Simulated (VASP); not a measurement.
# SnPtSe4 (an interface model) in VASP: single point with PBE+D3(BJ)

Aim: the single point of SnPtSe4 (an interface model) with PBE+D3(BJ).

Program: VASP 6.6.1. These are calculated values, not measurements. Logs are shortened: lines on timing, memory, paths and dates and some standing lists are left out, and cuts for length are marked.

### 1 The cell of the first run

The cell holds layers of an interface, 6 atoms: a = 3.707 Å, b = 3.707 Å, c = 24.000 Å, α = 90.00°, β = 90.00°, γ = 120.00°.

### 2 Single point, PBE+D3(BJ)

The input, INCAR:

```
PREC = Accurate
ENCUT = 400
EDIFF = 1E-6
ISMEAR = 0
SIGMA = 0.04
LREAL = False
LASPH = True
NELM = 120
ALGO = Normal
ISIF = 2
LWAVE = False
LCHARG = False
LDIPOL = True
IDIPOL = 3
DIPOL = 0.5 0.5 0.506
GGA = PE
IVDW = 12
NBANDS = 33
GGA_COMPAT = False
NELMDL = -8
```

The input, KPOINTS:

```
Automatic mesh
0
Gamma
  12 12 1
```

The input, POSCAR:

```
SnPtSe4
1.0
    3.7069205818      0.0000000000      0.0000000000
   -1.8534602909      3.2102873936      0.0000000000
    0.0000000000      0.0000000000     24.0000000000
Se Sn Pt
4 1 1
Direct
    0.3333333333      0.6666666667      0.3174566321
    0.6666666667      0.3333333333      0.4541375611
    0.0000000000      0.0000000000      0.5709109993
    0.3333333333      0.6666666667      0.6810707294
    0.0000000000      0.0000000000      0.3855969429
    0.6666666667      0.3333333333      0.6258271353
```

Potentials or basis: VASP PAW PBE potentials, release 64 (Se, Sn_d, Pt).

On the command line:

```console
> cat potpaw_PBE.64/Se/POTCAR potpaw_PBE.64/Sn_d/POTCAR potpaw_PBE.64/Pt/POTCAR > POTCAR
> mpirun -np 1 vasp_std > vasp.out
```

OUTCAR:

```text
PREC = Accurate
   ENCUT = 400
   EDIFF = 1E-6
   ISMEAR = 0
   LREAL = False
   LASPH = True
   NELM = 120
   ISIF = 2
   GGA = PE
   IVDW = 12
   NELMDL = -8
 IVDW          = 12

 ion  position               nearest neighbor table
   1  0.333  0.667  0.317-   5 2.69   5 2.69   5 2.69
   2  0.667  0.333  0.454-   5 2.70   5 2.70   5 2.70
   3  0.000  0.000  0.571-   6 2.51   6 2.51   6 2.51
   4  0.333  0.667  0.681-   6 2.52   6 2.52   6 2.52
   5  0.000  0.000  0.386-   1 2.69   1 2.69   1 2.69   2 2.70   2 2.70   2 2.70
   6  0.667  0.333  0.626-   3 2.51   3 2.51   3 2.51   4 2.52   4 2.52   4 2.52

  LATTYP: Found a hexagonal cell.
 ALAT       =     3.7069205818
 C/A-ratio  =     6.4743766343

  Lattice vectors:

 A1 = (   3.7069205818,   0.0000000000,   0.0000000000)
 A2 = (  -1.8534602909,   3.2102873936,   0.0000000000)
 A3 = (   0.0000000000,   0.0000000000,  24.0000000000)

Analysis of symmetry for initial positions (statically):
=====================================================================
 Subroutine PRICEL returns:
 Original cell was already a primitive cell.

 Routine SETGRP: Setting up the symmetry group for a
 hexagonal supercell.

 Subroutine GETGRP returns: Found  6 space group operations
 (whereof  6 operations were pure point group operations)
 out of a pool of 24 trial point group operations.

The static configuration has the point symmetry C_3v.

Analysis of symmetry for dynamics (positions and initial velocities):
=====================================================================
 Subroutine PRICEL returns:
 Original cell was already a primitive cell.

 Routine SETGRP: Setting up the symmetry group for a
 hexagonal supercell.

 Subroutine GETGRP returns: Found  6 space group operations
 (whereof  6 operations were pure point group operations)
 out of a pool of 24 trial point group operations.

The dynamic configuration has the point symmetry C_3v.

 Subroutine INISYM returns: Found  6 space group operations
 (whereof  6 operations are pure point group operations),
 and found     1 'primitive' translations

----------------------------------------------------------------------------------------

                                     Primitive cell

  volume of cell :     285.6067

  direct lattice vectors                    reciprocal lattice vectors
     3.706920582  0.000000000  0.000000000     0.269765693  0.155749296  0.000000000
    -1.853460291  3.210287394  0.000000000     0.000000000  0.311498591  0.000000000
     0.000000000  0.000000000 24.000000000     0.000000000  0.000000000  0.041666667

  length of vectors
     3.706920582  3.706920582 24.000000000     0.311498591  0.311498591  0.041666667

  position of ions in fractional coordinates (direct lattice)
     0.333333333  0.666666667  0.317456632
     0.666666667  0.333333333  0.454137561
     0.000000000  0.000000000  0.570910999
     0.333333333  0.666666667  0.681070729
     0.000000000  0.000000000  0.385596943
     0.666666667  0.333333333  0.625827135

  ion indices of the primitive-cell ions
   primitive index   ion index
                 1           1
                 2           2
                 3           3
                 4           4
                 5           5
                 6           6

----------------------------------------------------------------------------------------

 KPOINTS: Automatic mesh

Automatic generation of k-mesh.
 Grid dimensions read from file:
 generate k-points for:   12   12    1

 Generating k-lattice:

  Cartesian coordinates                     Fractional coordinates (reciprocal lattice)
     0.022480474  0.012979108  0.000000000     0.083333333  0.000000000  0.000000000
     0.000000000  0.025958216  0.000000000     0.000000000  0.083333333  0.000000000
     0.000000000  0.000000000  0.041666667     0.000000000  0.000000000  1.000000000

  Length of vectors
     0.025958216  0.025958216  0.041666667

  Shift w.r.t. Gamma in fractional coordinates (k-lattice)
     0.000000000  0.000000000  0.000000000

 Subroutine IBZKPT returns following result:
 ===========================================

 Found     19 irreducible k-points:

 Following reciprocal coordinates:
            Coordinates               Weight
  0.000000  0.000000  0.000000      1.000000
  0.083333  0.000000  0.000000      6.000000
  0.166667  0.000000  0.000000      6.000000
  0.250000 -0.000000  0.000000      6.000000
  0.333333 -0.000000  0.000000      6.000000
  0.416667 -0.000000  0.000000      6.000000
[... 11 lines left out ...]
  0.333333  0.250000  0.000000     12.000000
  0.333333  0.333333  0.000000      2.000000
   k-points           NKPTS =     19   k-points in BZ     NKDIM =     19   number of bands    NBANDS=     33
   number of dos      NEDOS =    301   number of ions     NIONS =      6
   total plane-waves  NPLWV =  92160
   dimension x,y,z NGX =    24 NGY =   24 NGZ =  160
   dimension x,y,z NGXF=    48 NGYF=   48 NGZF=  320
   ions per type =               4   1   1
   NGX,Y,Z   is equivalent  to a cutoff of  10.76, 10.76, 11.08 a.u.
   NGXF,Y,Z  is equivalent  to a cutoff of  21.53, 21.53, 22.17 a.u.
 SYSTEM =  unknown system
   PREC   = accura    normal or accurate (medium, high low for compatibility)
   ISTART =      0    job   : 0-new  1-cont  2-samecut
   ICHARG =      2    charge: 1-file 2-atom 10-const
   ISPIN  =      1    spin polarized calculation?
   LNONCOLLINEAR =      F non collinear calculations
   LSORBIT =      F    spin-orbit coupling
   LASPH  =      T    aspherical Exc in radial PAW
   ENCUT  =  400.0 eV  29.40 Ry    5.42 a.u.   6.05  6.05 39.14*2*pi/ulx,y,z
   NELM   =    120;   NELMIN=  2; NELMDL= -8     # of ELM steps
   EDIFF  = 0.1E-05   stopping-criterion for ELM
   LREAL  =      F    real-space projection
   EDIFFG = 0.1E-04   stopping-criterion for IOM
   NSW    =      0    number of steps for IOM
   IBRION =     -1    ionic relax: 0-MD 1-quasi-New 2-CG
   NFREE  =      0    steps in history (QN), initial steepest desc. (CG)
   ISIF   =      2    stress and relaxation
   ISYM   =      2    0-nonsym 1-usesym 2-fastsym
   POTIM  = 0.5000    time-step for ionic-motion
   TEBEG  =    0.0;   TEEND  =   0.0 temperature during run
   PSTRESS=    0.0 pullay stress
   NELECT =      48.0000    total number of electrons
   NUPDOWN=      -1.0000    fix difference up-down
   EMIN   =  10.00;   EMAX   =-10.00  energy-range for DOS
   EFERMI =   0.00;   METHOD = LEGACY
   ISMEAR =     0;   SIGMA  =   0.04  broadening in eV -4-tet -1-fermi 0-gaus
   EFERMI_NEDOS =   21; number of points for ismear=-14 and -15
   IALGO  =     38    algorithm
   IMIX   =      4    mixing-type and parameters
     AMIX     =   0.40;   BMIX     =  1.00
     AMIX_MAG =   1.60;   BMIX_MAG =  1.00
  volume/ion in A,a.u.               =      47.60       321.23
  Fermi-wavevector in a.u.,A,eV,Ry     =   0.903440  1.707253 11.105116  0.816203
  Thomas-Fermi vector in A             =   2.026765
   LORBIT       =      0    0 simple, 1 ext, 2 COOP (PROOUT), +10 PAW based schemes
   GGA     = PE    functional components
   LHFCALC =     F    Hartree Fock is set to
   AEXX    =    0.0000 exact exchange contribution
   IVDW    =    12    specifies the selected vdW correction
   LEPSILON=     F    determine dielectric tensor
   LRPA    =     F    only Hartree local field effects (RPA)
 non-spin polarized calculation
 Gauss-broadening in eV      SIGMA  =   0.04
  energy-cutoff  :      400.00
  volume of cell :      285.61
 maximum number of plane-waves:      5238
   NGX = 13   NGY = 13   NGZ = 79

 dipolmoment           0.000000      0.000000     -0.000493 electrons x Angstroem

 number of electron      48.0000017 magnetization

 dipolmoment           0.000000      0.000000      0.002630 electrons x Angstroem

 Free energy of the ion-electron system (eV)
  ---------------------------------------------------
  ext. energy  EPLUGINS =         0.00000000
  ---------------------------------------------------
  free energy    TOTEN  =       -25.97446706 eV

  energy without entropy =      -25.97446706  energy(sigma->0) =      -25.97446706

 E-fermi :  -0.1590     XC(G=0):  -5.2974

 val. band max:       -0.3603655697   @ k =   0.0833   0.0833   0.0000
 cond. band min:       0.0242237684   @ k =   0.5000  -0.0000   0.0000
 fundamental gap:      0.3845893382
 Fermi energy:        -0.1589969802

 k-point     1 :       0.0000    0.0000    0.0000
  band No.  band energies     occupation
      1     -21.9731      2.00000
      2     -21.9731      2.00000
      3     -21.9180      2.00000
      4     -21.9053      2.00000
      5     -21.9053      2.00000
      6     -14.7637      2.00000
[... 25 lines left out ...]
     32       4.6859      0.00000
     33       4.8770      0.00000

 k-point     2 :       0.0833    0.0000    0.0000
  band No.  band energies     occupation
      1     -21.9759      2.00000
      2     -21.9692      2.00000
      3     -21.9155      2.00000
      4     -21.9084      2.00000
      5     -21.9055      2.00000
      6     -14.6887      2.00000
[... 25 lines left out ...]
     32       4.8424      0.00000
     33       5.3421      0.00000
[... 574 lines left out ...]
     32       6.8556      0.00000
     33       7.1832      0.00000

 k-point    19 :       0.3333    0.3333    0.0000
  band No.  band energies     occupation
      1     -21.9827      2.00000
      2     -21.9822      2.00000
      3     -21.9138      2.00000
      4     -21.9138      2.00000
      5     -21.8773      2.00000
      6     -13.0658      2.00000
[... 25 lines left out ...]
     32       7.4814      0.00000
     33       7.6382      0.00000

------------------------ aborting loop because EDIFF is reached ----------------------------------------

 vacuum level on the upper side and lower side of the slab       (xc-potential included)        -0.125        -0.137

 Edisp (eV)   -2.07811

 E8    (eV) :    -0.9291

  FORCE on cell =-STRESS in cart. coord.  units (eV):
  Direction    XX          YY          ZZ          XY          YZ          ZX
  --------------------------------------------------------------------------------------
  -------------------------------------------------------------------------------------
  Total       2.32155     2.32155    -0.00799     0.00000    -0.00000    -0.00000
  in kB      13.02325    13.02325    -0.04481     0.00000    -0.00000    -0.00000
  external pressure =        8.67 kB  Pullay stress =        0.00 kB

 VOLUME and BASIS-vectors are now :
 -----------------------------------------------------------------------------
  energy-cutoff  :      400.00
  volume of cell :      285.61
      direct lattice vectors                 reciprocal lattice vectors
     3.706920582  0.000000000  0.000000000     0.269765693  0.155749296  0.000000000
    -1.853460291  3.210287394  0.000000000     0.000000000  0.311498591  0.000000000
     0.000000000  0.000000000 24.000000000     0.000000000  0.000000000  0.041666667

 POSITION                                       TOTAL-FORCE (eV/Angst)
 -----------------------------------------------------------------------------------
     -0.00000      2.14019      7.61896         0.000000      0.000000     -0.018485
      1.85346      1.07010     10.89930        -0.000000     -0.000000      0.015692
      0.00000      0.00000     13.70186        -0.000000      0.000000      0.002789
     -0.00000      2.14019     16.34570        -0.000000     -0.000000     -0.003861
      0.00000      0.00000      9.25433         0.000000      0.000000      0.000341
      1.85346      1.07010     15.01985        -0.000000      0.000000      0.003524
 -----------------------------------------------------------------------------------
    total drift:                                0.000000      0.000000      0.001081

  FREE ENERGIE OF THE ION-ELECTRON SYSTEM (eV)
  ---------------------------------------------------
  free  energy   TOTEN  =       -28.0525760616 eV

  energy  without entropy=      -28.0525760616  energy(sigma->0) =      -28.05257606

 vacuum level on the upper side and lower side of the slab         4.980         4.981
```

Wall time 5.1 min (1 thread of Intel Xeon 8481C, shared host); peak memory 0.36 GiB.

Results:

| Property | Result |
| --- | --- |
| Free energy | -28.0526 eV |
| Largest force | 0.018 eV/Å |
| Band gap on the k mesh | 0.38 eV (least direct gap 1.14 eV) |
| Dispersion energy per atom | -0.346 eV |

Forces in eV/Å, atoms in the order of the input:
```
Se   0.000  0.000 -0.018
Se   0.000  0.000  0.016
Se   0.000  0.000  0.003
Se   0.000  0.000 -0.004
Sn   0.000  0.000  0.000
Pt   0.000  0.000  0.004
```

Levels at points of the mesh, in eV from the valence-band top:
```
           k point  band 20  band 21  band 22  band 23  band 24  band 25  band 26  band 27  band 28  band 29
(0.00, 0.00, 0.00)    -0.58    -0.36    -0.36    -0.21    -0.21     1.80     2.70     2.70     3.09     4.49
(0.50, 0.00, 0.00)    -2.21    -2.06    -1.83    -1.32    -0.76     0.38     2.15     2.43     3.68     4.27
```

Caveat: spin-orbit coupling is left out, which moves the levels of the heavy elements.
